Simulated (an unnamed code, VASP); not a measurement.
## GaSb3 in VASP and in the unnamed code

```xyz
4
Lattice="-3.2238 3.2238 3.2238 3.2238 -3.2238 3.2238 3.2238 3.2238 -3.2238" Properties=species:S:1:pos:R:3 pbc="T T T"
Ga    0.0000    0.0000    0.0000
Sb    3.2238    0.0000    0.0000
Sb    0.0000    3.2238    0.0000
Sb    0.0000    0.0000    3.2238
```

Alike in both runs: task relaxation of cell and atoms; functional PBE; k mesh 4 × 4 × 4; occupations gaussian, width 0.1 eV; no spin polarisation.

|  | VASP | unnamed code |
| --- | --- | --- |
| version | VASP 6.6.1 | unnamed code |
| potentials or method | VASP PAW PBE potentials, release 64 (Ga_d, Sb), cutoff 600 eV | scalar-relativistic, plane waves, PAW |
| valence electrons in the cell | 28 | 58 |

|  | VASP | unnamed code | unnamed code less VASP |
| --- | --- | --- | --- |
| gap on the k mesh at the Fermi level, each at its own relaxed structure (eV) | none | none | - |
| relaxed volume (Å³/atom) | 27.36 | 27.45 | +0.086 |
| relaxed cell length with the largest relative difference (Å) | 5.219 | 5.225 | +0.0055 |

A gap of «none» marks a metal or a gap that the smearing closes. VASP's potentials hold 28 valence electrons a cell and the unnamed code's 58, so a difference there can come from the potentials and not from the codes.

Spin-orbit coupling is off throughout. Noted on VASP's run: the volume moved by over 15 %.

Time and hardware:

|  | VASP | unnamed code |
| --- | --- | --- |
| wall time | not given | 18 s |
| run on | 1 core | 1 thread |
| processor | Intel Xeon 6975P-C (Granite Rapids) | Intel Xeon at 2.7 GHz |
| launch command | `mpirun -np 1 vasp_std > vasp.out` | `dft run input.yaml --threads 1 --pin off --max-ram 2560MiB --backend cpu --events-out ev --progress --plain --runs-dir out` |

Each run was timed once on a host shared with other jobs, which can slow it. The unnamed code's time covers its whole relaxation, of 5 steps. The unnamed code was a development build. These times show the scale of the cost.
